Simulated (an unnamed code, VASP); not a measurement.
# Two plane-wave programs on ZrS2

POSCAR

```
ZrS2
1.0
    3.6910035152      0.0000000000      0.0000000000
   -1.8455017576      3.1965028097      0.0000000000
    0.0000000000      0.0000000000      5.9134261204
Zr S
1 2
Direct
    0.0000000000      0.0000000000      0.0000000000
    0.6666666667      0.3333333333      0.7599169311
    0.3333333333      0.6666666667      0.2400830689
```

INCAR.step1

```
PREC = Accurate
ENCUT = 500
ISMEAR = 0
SIGMA = 0.02
LREAL = False
LASPH = True
NELM = 120
GGA = PE
ALGO = Normal
EDIFF = 1E-5
LWAVE = True
LCHARG = False
GGA_COMPAT = False
IBRION = 2
EDIFFG = -0.01
NELMIN = 4
NSW = 100
KPAR = 4
```

Contents of INCAR.step2:

```
PREC = Accurate
ENCUT = 500
EDIFF = 1E-7
ISMEAR = 0
SIGMA = 0.02
LREAL = False
LASPH = True
NELM = 120
ALGO = Normal
ISIF = 2
LWAVE = False
LCHARG = False
METAGGA = R2SCAN
LMIXTAU = True
IBRION = 2
NSW = 60
EDIFFG = -0.008
ISTART = 1
GGA_COMPAT = False
NELMIN = 4
KPAR = 4
```

File KPOINTS:

```
regular mesh
0
Gamma
  12 12 6
```

Input for the unnamed code:

```yaml
crystal:
  lattice:
    - [3.6910035152, 0.0, 0.0]
    - [-1.8455017576, 3.1965028097, 0.0]
    - [0.0, 0.0, 5.9134261204]
  atoms:
    - { symbol: Zr, position: [0.0, 0.0, 0.0] }
    - { symbol: S, position: [0.6666666667, 0.3333333333, 0.7599169311] }
    - { symbol: S, position: [0.3333333333, 0.6666666667, 0.2400830689] }
basis:
  ecutwfc: 500
kpoints:
  mp_grid: { grid: [12, 12, 6] }
hamiltonian:
  xc: r2scan
scf:
  occupations: { method: gaussian, width: 0.02 }
output:
  forces: true
  stress: true
  eigenvalues: true
relax:
  adjacent_minimum: "off"
  f_tol: 0.008
  max_steps: 40
```

Change from the starting cell: strain along c alone, the other axes held, atoms relaxed: -3.0 %.

Alike in both runs: task relaxation of the atoms; functional r2SCAN; k mesh 12 × 12 × 6; occupations gaussian, width 0.02 eV; no spin polarisation.

```csv
,VASP,unnamed code
version,VASP 6.6.1,unnamed code
potentials or method,"VASP PAW PBE potentials, release 64 (Zr_sv, S)","scalar-relativistic, plane waves, PAW"
plane-wave cutoff (eV),500,500
valence electrons in the cell,24,24
```

|  | VASP | unnamed code | unnamed code less VASP |
| --- | --- | --- | --- |
| gap on the k mesh at the Fermi level, each at its own relaxed structure (eV) | 1.26 | 1.26 | 0.000 |

VASP's potentials were made for PBE, not for r2SCAN. The unnamed code's warnings: stress scf threshold loose.

Time and hardware:

- unnamed code: 52 s of wall time on 1 thread of an Arm Neoverse V1, started by `dft run input.yaml --threads 1 --pin off --max-ram 2560MiB --backend cpu --events-out ev --progress --plain --runs-dir out`.

Each run was timed once on a host shared with other jobs, which can slow it. The unnamed code's time covers its whole relaxation, of 3 steps. The unnamed code was a development build.
